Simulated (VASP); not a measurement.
Set up this calculation in VASP 6.6.1, as the native input.

```
Task                               : single point
Functional                         : HSE06
Potentials or basis                : VASP PAW PBE potentials, release 64 (Mo_sv, O, Se)
Cutoff                             : 520 eV
k mesh                             : 6 × 6 × 1
Occupations                        : gaussian, width 0.01 eV
Spin                               : no spin polarisation
Dipole correction                  : yes
Grid for exact exchange (PRECFOCK) : Normal
Further INCAR settings             : ALGO = Normal; EDIFF = 1e-06; NBANDS = 20
Share of exact exchange            : 0.25
Screening parameter                : 0.2079 1/Å
```

System: MoSeO, a slab with vacuum.

```
Mo O Se
1.0
     2.93541    0.00000    0.00000
    -1.46770    2.54214    0.00000
     0.00000    0.00000   30.15497
Mo O Se
1 1 1
Direct
  0.33333 0.66667 0.30567
  0.66667 0.33333 0.34367
  0.66667 0.33333 0.24603
```

This cell differs from its parent crystal: strain -4.0%.

The input as run:

POSCAR

```
MoSeO
1.0
    2.9354095190      0.0000000000      0.0000000000
   -1.4677047595      2.5421392140      0.0000000000
    0.0000000000      0.0000000000     30.1549739584
Mo O Se
1 1 1
Direct
    0.3333333333      0.6666666667      0.3056674364
    0.6666666667      0.3333333333      0.3436741851
    0.6666666667      0.3333333333      0.2460330531
```

INCAR.step1

```
ALGO = Normal ; DIPOL = 0.5 0.5 0.298
EDIFF = 1E-5 ; ENCUT = 520
GGA = PE ; IDIPOL = 3
ISIF = 2 ; ISMEAR = 0
LASPH = T ; LCHARG = F
LDIPOL = T ; LREAL = F
LWAVE = T ; NBANDS = 20
NELM = 80 ; PREC = Accurate
SIGMA = 0.01
```

INCAR.step2

```
ALGO = Normal ; DIPOL = 0.5 0.5 0.298
EDIFF = 1E-6 ; ENCUT = 520
GGA = PE ; HFSCREEN = 0.2079
IDIPOL = 3 ; ISIF = 2
ISMEAR = 0 ; ISTART = 1
LASPH = T ; LCHARG = F
LDIPOL = T ; LHFCALC = T
LREAL = F ; LWAVE = F
NBANDS = 20 ; NELM = 80
PREC = Accurate ; PRECFOCK = Normal
SIGMA = 0.01
```

KPOINTS

```
k-points
0
Gamma
  6 6 1
```

Potentials or basis: VASP PAW PBE potentials, release 64 (Mo_sv, O, Se).

Launch:

```console
$ cat potpaw_PBE.64/Mo_sv/POTCAR potpaw_PBE.64/O/POTCAR potpaw_PBE.64/Se/POTCAR > POTCAR
$ cp INCAR.step1 INCAR
$ mpirun -np 1 vasp_std > vasp.out
$ cp INCAR.step2 INCAR
$ mpirun -np 1 vasp_std > vasp.out
```

Results of the run:

The largest force is 0.380 eV/Å. The band gap on the k mesh is 1.96 eV (least direct gap 2.90 eV).

Caveat: the cell differs from its parent crystal (strain -4.0%); the PAW data sets were made with another functional, which shifts forces and pressure a little.

Wall time 32 min on 1 thread of Intel(R) Xeon(R) Platinum 8124M CPU @ 3.00GHz (Skylake/Cascade Lake) (shared host), peak memory 0.52 GiB.
